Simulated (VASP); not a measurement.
# CaB3Sb3 (P4/mmm) in VASP: single point with PBE

Aim: the single point of CaB3Sb3 with PBE.

All numbers are computed with VASP 6.6.1; they aren't measurements. Logs are shortened: lines on timing, memory, paths and dates and some standing lists are left out, and cuts for length are marked.

## (1) The cell of the first run

The typed cell holds 7 atoms: a = 5.153 Å, b = 5.153 Å, c = 5.149 Å, α = 90.00°, β = 90.00°, γ = 90.00°.

The cell was generated, and may not be a known phase.

## (2) Single point, PBE

INCAR reads:

```
SYSTEM = CaB3Sb3
ALGO = Normal
EDIFF = 1E-6
ENCUT = 500
GGA = PE
GGA_COMPAT = .False.
ISIF = 2
ISMEAR = 0
LASPH = .True.
LCHARG = .False.
LREAL = .False.
LWAVE = .False.
NBANDS = 26
NELM = 120
PREC = Accurate
SIGMA = 0.1
```

KPOINTS reads:

```
k-points
0
Gamma
  4 4 4
  0 0 0
```

POSCAR reads:

```
CaB3Sb3
1.0
    5.1531731997      0.0000000000      0.0000000000
    0.0000000000      5.1531731997      0.0000000000
    0.0000000000      0.0000000000      5.1485670553
Ca B Sb
1 3 3
Direct
    0.0000000000      0.0000000000      0.5000000000
    0.0000000000      0.5000000000      0.5000000000
    0.5000000000      0.0000000000      0.5000000000
    0.0000000000      0.0000000000      0.0000000000
    0.0000000000      0.5000000000      0.0000000000
    0.5000000000      0.0000000000      0.0000000000
    0.5000000000      0.5000000000      0.5000000000
```

Potentials or basis: VASP PAW PBE potentials, release 64 (Ca_sv, B, Sb).

Started as:

```console
cat potpaw_PBE.64/Ca_sv/POTCAR potpaw_PBE.64/B/POTCAR potpaw_PBE.64/Sb/POTCAR > POTCAR
mpirun -np 1 vasp_std > vasp.out
```

OUTCAR:

```text
SYSTEM = CaB3Sb3
   EDIFF = 1E-6
   ENCUT = 500
   GGA = PE
   ISIF = 2
   ISMEAR = 0
   LASPH = .True.
   LREAL = .False.
   NELM = 120
   PREC = Accurate

 ion  position               nearest neighbor table
   1  0.000  0.000  0.500-   4 2.57   4 2.57   2 2.58   3 2.58   2 2.58   3 2.58
   2  0.000  0.500  0.500-   5 2.57   5 2.57   7 2.58   1 2.58   1 2.58   7 2.58
   3  0.500  0.000  0.500-   6 2.57   6 2.57   7 2.58   1 2.58   7 2.58   1 2.58
   4  0.000  0.000  0.000-   1 2.57   1 2.57   6 2.58   5 2.58   5 2.58   6 2.58
   5  0.000  0.500  0.000-   2 2.57   2 2.57   4 2.58   4 2.58   7 3.64   7 3.64   7 3.64   7 3.64
                             6 3.64   6 3.64   6 3.64   6 3.64
   6  0.500  0.000  0.000-   3 2.57   3 2.57   4 2.58   4 2.58   7 3.64   7 3.64   7 3.64   7 3.64
                             5 3.64   5 3.64   5 3.64   5 3.64
   7  0.500  0.500  0.500-   2 2.58   3 2.58   3 2.58   2 2.58   5 3.64   6 3.64   5 3.64   6 3.64
                             6 3.64   6 3.64   5 3.64   5 3.64

  LATTYP: Found a simple tetragonal cell.
 ALAT       =     5.1531731997
 C/A-ratio  =     0.9991061538

  Lattice vectors:

 A1 = (   5.1531731997,   0.0000000000,   0.0000000000)
 A2 = (   0.0000000000,   5.1531731997,   0.0000000000)
 A3 = (   0.0000000000,   0.0000000000,   5.1485670553)

Analysis of symmetry for initial positions (statically):
=====================================================================
 Subroutine PRICEL returns:
 Original cell was already a primitive cell.

 Routine SETGRP: Setting up the symmetry group for a
 simple tetragonal supercell.

 Subroutine GETGRP returns: Found 16 space group operations
 (whereof 16 operations were pure point group operations)
 out of a pool of 16 trial point group operations.

The static configuration has the point symmetry D_4h.

Analysis of symmetry for dynamics (positions and initial velocities):
=====================================================================
 Subroutine PRICEL returns:
 Original cell was already a primitive cell.

 Routine SETGRP: Setting up the symmetry group for a
 simple tetragonal supercell.

 Subroutine GETGRP returns: Found 16 space group operations
 (whereof 16 operations were pure point group operations)
 out of a pool of 16 trial point group operations.

The dynamic configuration has the point symmetry D_4h.

 Subroutine INISYM returns: Found 16 space group operations
 (whereof 16 operations are pure point group operations),
 and found     1 'primitive' translations

----------------------------------------------------------------------------------------

[... 103 lines left out ...]
   POTIM  = 0.5000    time-step for ionic-motion
   TEBEG  =    0.0;   TEEND  =   0.0 temperature during run
   PSTRESS=    0.0 pullay stress
   NELECT =      34.0000    total number of electrons
   NUPDOWN=      -1.0000    fix difference up-down
   EMIN   =  10.00;   EMAX   =-10.00  energy-range for DOS
   EFERMI =   0.00;   METHOD = LEGACY
   ISMEAR =     0;   SIGMA  =   0.10  broadening in eV -4-tet -1-fermi 0-gaus
   EFERMI_NEDOS =   21; number of points for ismear=-14 and -15
   IALGO  =     38    algorithm
   IMIX   =      4    mixing-type and parameters
     AMIX     =   0.40;   BMIX     =  1.00
     AMIX_MAG =   1.60;   BMIX_MAG =  1.00
  volume/ion in A,a.u.               =      19.53       131.81
  Fermi-wavevector in a.u.,A,eV,Ry     =   1.029491  1.945456 14.420156  1.059852
  Thomas-Fermi vector in A             =   2.163541
   LORBIT       =      0    0 simple, 1 ext, 2 COOP (PROOUT), +10 PAW based schemes
   GGA     = PE    functional components
   LHFCALC =     F    Hartree Fock is set to
   AEXX    =    0.0000 exact exchange contribution
   IVDW    =     0    specifies the selected vdW correction
   LEPSILON=     F    determine dielectric tensor
   LRPA    =     F    only Hartree local field effects (RPA)
 non-spin polarized calculation
 Gauss-broadening in eV      SIGMA  =   0.10
  energy-cutoff  :      500.00
  volume of cell :      136.72
 maximum number of plane-waves:      3495
 NGX is ok and might be reduce to    40

 number of electron      34.0000004 magnetization

 Free energy of the ion-electron system (eV)
  ---------------------------------------------------
  ext. energy  EPLUGINS =         0.00000000
  ---------------------------------------------------
  free energy    TOTEN  =       -27.71394597 eV

  energy without entropy =      -27.69908271  energy(sigma->0) =      -27.70651434

 E-fermi :   6.3781     XC(G=0): -10.1190

 val. band max:        6.3643959826   @ k =   0.5000   0.2500   0.2500
 cond. band min:       6.3971555611   @ k =   0.0000   0.0000   0.5000
 fundamental gap:      0.0327595785
 Fermi energy:         6.3781231766

 k-point     1 :       0.0000    0.0000    0.0000
  band No.  band energies     occupation
      1     -33.2677      2.00000
      2     -14.4148      2.00000
      3     -14.4144      2.00000
      4     -14.4144      2.00000
      5      -5.7911      2.00000
      6      -2.5677      2.00000
[... 511 lines left out ...]
     25       8.7100      0.00000
     26       9.7191      0.00000

------------------------ aborting loop because EDIFF is reached ----------------------------------------

  FORCE on cell =-STRESS in cart. coord.  units (eV):
  Direction    XX          YY          ZZ          XY          YZ          ZX
  --------------------------------------------------------------------------------------
  -------------------------------------------------------------------------------------
  Total       -0.0387501     -0.0387501      0.0794051      0.0000000      0.0000000      0.0000000
  in kB       -0.4540960     -0.4540960      0.9305145      0.0000000      0.0000000      0.0000000
  external PRESSURE =       0.0074409 kB  Pullay stress =       0.0000000 kB

 VOLUME and BASIS-vectors are now :
 -----------------------------------------------------------------------------
  energy-cutoff  :      500.00
  volume of cell :      136.72
      direct lattice vectors                 reciprocal lattice vectors
     5.153173200  0.000000000  0.000000000     0.194055189  0.000000000  0.000000000
     0.000000000  5.153173200  0.000000000     0.000000000  0.194055189  0.000000000
     0.000000000  0.000000000  5.148567055     0.000000000  0.000000000  0.194228800

 POSITION                                       TOTAL-FORCE (eV/Angst)
 -----------------------------------------------------------------------------------
      0.00000      0.00000      2.57428         0.000000      0.000000      0.000000
      0.00000      2.57659      2.57428         0.000000      0.000000      0.000000
      2.57659      0.00000      2.57428         0.000000      0.000000      0.000000
      0.00000      0.00000      0.00000         0.000000      0.000000      0.000000
      0.00000      2.57659      0.00000         0.000000      0.000000      0.000000
      2.57659      0.00000      0.00000         0.000000      0.000000      0.000000
      2.57659      2.57659      2.57428         0.000000      0.000000      0.000000
 -----------------------------------------------------------------------------------
    total drift:                                0.000000      0.000000     -0.000000

  FREE ENERGIE OF THE ION-ELECTRON SYSTEM (eV)
  ---------------------------------------------------
  free  energy   TOTEN  =       -27.7139459683 eV

  energy  without entropy=      -27.6990827128  energy(sigma->0) =      -27.70651434
```

stdout:

```text
POSCAR found type information on POSCAR CaB Sb
 POSCAR found :  3 types and       7 ions
 scaLAPACK will be used
 LDA part: xc-table for (Slater+PW92), standard interpolation
 POSCAR, INCAR and KPOINTS ok, starting setup
 FFT: planning ... GRIDC
 FFT: planning ... GRID_SOFT
 FFT: planning ... GRID
 WAVECAR not read
 entering main loop
```

Run time: 78 s. Hardware: 1 thread of Intel Xeon (Emerald Rapids), shared host; peak memory 0.27 GiB.

What came out:

* Free energy: -27.7139 eV
* Pressure: 0.0 GPa
* Band gap on the k mesh: zero (bands 17 and 18 overlap by 1.27 eV)

Stress tensor (GPa, compression positive):
```
-0.05  0.00  0.00
 0.00 -0.05  0.00
 0.00  0.00  0.09
```

Caveat: spin-orbit coupling is left out, which moves the levels of the heavy elements.

The gap in the log of VASP goes by the Fermi energy; the results here count the filled bands.